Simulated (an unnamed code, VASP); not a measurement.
# PbS2: VASP beside the unnamed code

File INCAR:

```
PREC = Accurate ; ENCUT = 500
EDIFF = 1E-6 ; ISMEAR = 0
SIGMA = 0.05 ; LREAL = F
LASPH = T ; NELM = 120
ALGO = Normal ; ISIF = 2
LWAVE = F ; LCHARG = F
GGA = CA ; NBANDS = 20
GGA_COMPAT = F
```

Contents of KPOINTS:

```
regular mesh
0
Gamma
  10 10 10
```

File POSCAR:

```
PbS2
1.0
    0.0000000000      3.3910162477      3.3910162477
    3.3910162477      0.0000000000      3.3910162477
    3.3910162477      3.3910162477      0.0000000000
Pb S
1 2
Direct
    0.0000000000      0.0000000000      0.0000000000
    0.2500000000      0.2500000000      0.2500000000
    0.7500000000      0.7500000000      0.7500000000
```

Input for the unnamed code:

```yaml
crystal:
  lattice:
    - [0.0, 3.3910162477, 3.3910162477]
    - [3.3910162477, 0.0, 3.3910162477]
    - [3.3910162477, 3.3910162477, 0.0]
  atoms:
    - { symbol: Pb, position: [0.0, 0.0, 0.0] }
    - { symbol: S, position: [0.25, 0.25, 0.25] }
    - { symbol: S, position: [0.75, 0.75, 0.75] }
basis:
  ecutwfc: 420
  ecutrho_ratio: 4
kpoints:
  mp_grid: { grid: [10, 10, 10] }
hamiltonian:
  xc: lda
scf:
  occupations: { method: gaussian, width: 0.05 }
output:
  forces: true
  stress: true
  eigenvalues: true
  populations: true
```

Alike in both runs: task single point; functional LDA; k mesh 10 × 10 × 10; occupations gaussian, width 0.05 eV; no spin polarisation.

|  | VASP | unnamed code |
| --- | --- | --- |
| version | VASP 6.6.1 | unnamed code |
| potentials or method | VASP PAW LDA potentials, release 64 (Pb_d, S) | scalar-relativistic, plane waves, PAW |
| plane-wave cutoff (eV) | 500 | 420 |
| valence electrons in the cell | 26 | 26 |

The unnamed code gave:

- gap on the k mesh at the Fermi level (eV): none
- pressure (GPa): -4.2

Which values does VASP return?

gap on the k mesh at the Fermi level (eV): none; pressure (GPa): -4.3.

LDA's correlation is that of Perdew and Zunger in VASP and of Perdew and Wang (1992) in the unnamed code. A gap of «none» marks a metal or a gap that the smearing closes.

Spin-orbit coupling is off throughout.

How long it took:

- unnamed code: 1.7 s of wall time on 2 threads of an Intel Xeon Platinum 8488C (Sapphire Rapids), started by `dft run input.yaml --threads 2 --pin off --max-ram 2662MiB --backend cpu --events-out ev --progress --plain --runs-dir out`.

Each run was timed once on a shared host, so it is rough. A run may also have computed things that aren't shown. The unnamed code was a development build. These times show the scale of the cost.
